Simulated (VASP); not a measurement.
# As4Se: relaxation of cell and atoms with PBE

As4Se:

```xyz
5
Lattice="-2.4159 2.4159 4.6024 2.4159 -2.4159 4.6024 2.4159 2.4159 -4.6024" Properties=species:S:1:pos:R:3 pbc="T T T"
As    0.0000    0.0000    6.9553
As    0.0000    2.4159    0.0000
As    2.4159    0.0000    0.0000
As    0.0000    0.0000    2.2496
Se    0.0000    0.0000    0.0000
```

The cell was generated, and may not be a known phase.

* Program: VASP 6.6.1
* Task: relaxation of cell and atoms
* Functional: PBE
* Potentials or basis: VASP PAW PBE potentials, release 64 (As, Se)
* Cutoff: 500 eV
* k mesh: 5 × 5 × 5
* Occupations: gaussian, width 0.2 eV
* Spin: no spin polarisation
* Dipole correction: no
* Further INCAR settings: ALGO = Normal; EDIFF = 1e-07; IBRION = 2; EDIFFG = -0.08; NSW = 36; ISIF = 3

```json
{
  "Relaxed volume": "25.94 Å³/atom",
  "Relaxed cell": "a = 6.058 Å, b = 6.058 Å, c = 6.058 Å, α = 129.32°, β = 129.32°, γ = 74.50°",
  "Space group after relaxing (to 0.1 Å)": "I4/mmm (No. 139)",
  "Pressure after relaxing": "0.0 GPa",
  "Largest force after relaxing": "0.029 eV/Å",
  "Band gap on the k mesh": "zero (bands 13 and 14 overlap by 0.87 eV)"
}
```

Forces in eV/Å, atoms in the order of the input:
```
As   0.000  0.000 -0.029
As   0.000  0.000  0.000
As   0.000  0.000  0.000
As   0.000  0.000  0.029
Se   0.000  0.000  0.000
```

Stress tensor (GPa, compression positive):
```
-0.14  0.00  0.00
 0.00 -0.14  0.00
 0.00  0.00  0.16
```

Final structure:
```
As Se
1.0
    -2.59292    2.59292    4.82207
     2.59292   -2.59292    4.82207
     2.59292    2.59292   -4.82207
As Se
4 1
Direct
  0.62708 0.62708 0.00000
  0.50000 0.00000 0.50000
  0.00000 0.50000 0.50000
  0.37292 0.37292 0.00000
  0.00000 0.00000 0.00000
```

Levels at points of the mesh, in eV from the Fermi level:
| k point | band 9 | band 10 | band 11 | band 12 | band 13 | band 14 | band 15 | band 16 | band 17 |
| --- | --- | --- | --- | --- | --- | --- | --- | --- | --- |
| (0.00, 0.00, 0.00) | -3.39 | -3.23 | -2.97 | -0.96 | -0.65 | -0.65 | 1.76 | 3.75 | 4.58 |

It took 18 min on 1 thread of Intel(R) Xeon(R) Processor (Emerald Rapids), with other jobs on the host, peak memory 0.29 GiB.

Caveat: the volume moved by over 15 % at a fixed basis, so the end points are rough.
